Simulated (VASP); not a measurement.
Here is a VASP 6.6.1 calculation.

The input INCAR:

```
PREC = Accurate ; ENCUT = 400
EDIFF = 1E-6 ; ISMEAR = 0
SIGMA = 0.02 ; LREAL = F
LASPH = T ; NELM = 120
ALGO = Normal ; ISIF = 2
LWAVE = F ; LCHARG = F
LDIPOL = T ; IDIPOL = 3
DIPOL = 0.5 0.5 0.500 ; GGA = PE
IVDW = 12 ; NBANDS = 18
GGA_COMPAT = F ; NELMDL = -8
```

Contents of KPOINTS:

```
regular mesh
0
Gamma
  9 9 1
```

Contents of POSCAR:

```
PtSe2
1.0
    3.7062873717      0.0000000000      0.0000000000
   -1.8531436858      3.2097390176      0.0000000000
    0.0000000000      0.0000000000     32.0000000000
Pt Se
1 2
Direct
    0.0000000000      0.0000000000      0.5000000000
    0.3333333333      0.6666666667      0.5414050814
    0.6666666667      0.3333333333      0.4585949186
```

Potentials or basis: VASP PAW PBE potentials, release 64 (Pt, Se).

The run is started by

```sh
$ cat potpaw_PBE.64/Pt/POTCAR potpaw_PBE.64/Se/POTCAR > POTCAR
$ mpirun -np 1 vasp_std > vasp.out
```

Estimate the band gap on the k mesh.

1.35 eV (least direct gap 1.58 eV).

Estimate the dispersion energy per atom.

-0.299 eV.

Caveat: spin-orbit coupling is left out, which moves the levels of the heavy elements.

Time and hardware: the PBE+D3(BJ) single point behind this (3 atoms in its input) took 59 s of wall time on one MPI rank of Intel Xeon 8481C. The host was shared with other jobs.
